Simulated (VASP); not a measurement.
A run of VASP 6.6.1 is set up as follows.

Contents of POSCAR:

```
BN
1.0
    2.4982400000      0.0000000000      0.0000000000
   -1.2491200000      2.1635393048      0.0000000000
    0.0000000000      0.0000000000      6.6357000000
N B
2 2
Direct
    0.6666666667      0.3333333333      0.2500000000
    0.3333333333      0.6666666667      0.7500000000
    0.6666666667      0.3333333333      0.7500000000
    0.3333333333      0.6666666667      0.2500000000
```

File INCAR.step1:

```
  ALGO = Normal
  EDIFF = 1E-5
  ENCUT = 520
  GGA = PE
  ISIF = 2
  ISMEAR = -1
  LASPH = T
  LCHARG = F
  LREAL = F
  LWAVE = T
  NBANDS = 16
  NELM = 80
  PREC = Accurate
  SIGMA = 0.05
```

INCAR.step2

```
  AEXX = 0.25
  ALGO = Normal
  EDIFF = 1E-7
  ENCUT = 520
  GGA = PE
  HFSCREEN = 0.2
  ISIF = 2
  ISMEAR = -1
  ISTART = 1
  LASPH = T
  LCHARG = F
  LHFCALC = T
  LREAL = F
  LWAVE = F
  NBANDS = 16
  NELM = 80
  PREC = Accurate
  PRECFOCK = Normal
  SIGMA = 0.05
```

File KPOINTS:

```
k-points
0
Gamma
  6 6 2
```

Potentials or basis: VASP PAW PBE potentials, release 64 (N, B).

Run with:

```console
$ cat potpaw_PBE.64/N/POTCAR potpaw_PBE.64/B/POTCAR > POTCAR
$ cp INCAR.step1 INCAR
$ mpirun -np 1 vasp_std > vasp.out
$ cp INCAR.step2 INCAR
$ mpirun -np 1 vasp_std > vasp.out
```

Q: Predict the pressure.

A: 0.2 GPa.

Q: Predict the band gap on the k mesh.

A: 5.62 eV (least direct gap 6.09 eV).

Stress tensor (GPa, compression positive):
```
-0.78  0.00  0.00
 0.00 -0.78  0.00
 0.00  0.00  2.30
```

Caveat: the k points lie up to 0.48 Å⁻¹ apart; the PAW data sets were made with another functional, which shifts forces and pressure a little. A k mesh can miss the band edges.

Run time: the VASP run behind this (4 atoms in its input) needed 3.9 min of wall time on one MPI rank of Intel Xeon Platinum 8488C (Sapphire Rapids). The host was shared, so the time is rough.
